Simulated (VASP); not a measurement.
A run of VASP 6.6.1:

File INCAR:

```
  ALGO = Normal
  EDIFF = 1E-6
  ENCUT = 600
  GGA = PS
  GGA_COMPAT = False
  ISIF = 2
  ISMEAR = 0
  LASPH = True
  LCHARG = True
  LELF = True
  LREAL = False
  LVHAR = True
  LWAVE = False
  NBANDS = 15
  NELM = 120
  PREC = Accurate
  SIGMA = 0.05
```

KPOINTS

```
k-points
0
Gamma
  6 6 6
```

POSCAR

```
FrF
1.0
    3.7480486226      0.0000000000      0.0000000000
    0.0000000000      3.7480486226      0.0000000000
    0.0000000000      0.0000000000      3.7480486226
Fr F
1 1
Direct
    0.0000000000      0.0000000000      0.0000000000
    0.5000000000      0.5000000000      0.5000000000
```

Potentials or basis: VASP PAW PBE potentials, release 64 (Fr_sv, F).

Launch:

```sh
$ cat potpaw_PBE.64/Fr_sv/POTCAR potpaw_PBE.64/F/POTCAR > POTCAR
$ mpirun -np 1 vasp_std > vasp.out
```

Hardware: 1 thread of Intel(R) Xeon(R) Platinum 8488C (Sapphire Rapids), with other jobs on the host.

Task: How long does it take, and how much memory?

Result: It took 24 s on 1 thread of Intel(R) Xeon(R) Platinum 8488C (Sapphire Rapids), with other jobs on the host, peak memory 0.19 GiB. Counts: scf iterations 14, k points 20.
